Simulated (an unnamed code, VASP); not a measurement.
## Tl in VASP and in the unnamed code

```
CELL_PARAMETERS angstrom
1.80626 1.04285 5.49341
-1.80626 1.04285 5.49341
0.00000 -2.08569 5.49341
ATOMIC_POSITIONS crystal
Tl 0.25006 0.25006 0.25006
Tl 0.74994 0.74994 0.74994
```

Alike in both runs: functional PBE; k mesh 6 × 6 × 6; occupations gaussian, width 0.1 eV; no spin polarisation.

The unnamed code relaxed the structure, and its values are those at the end. VASP's run is a single point on that final structure, the one shown.

|  | VASP | unnamed code |
| --- | --- | --- |
| version | VASP 6.6.1 | unnamed code |
| potentials or method | VASP PAW PBE potentials, release 64 (Tl_d) | scalar-relativistic, plane waves, PAW |
| plane-wave cutoff (eV) | 520 | 420 |
| valence electrons in the cell | 26 | 26 |

```csv
,VASP,unnamed code,unnamed code less VASP
gap on the k mesh at the Fermi level (eV),none,none,-
pressure (GPa),0.1,0.2,+0.06
```

A gap of «none» marks a metal or a gap that the smearing closes.

Neither program's run includes spin-orbit coupling.
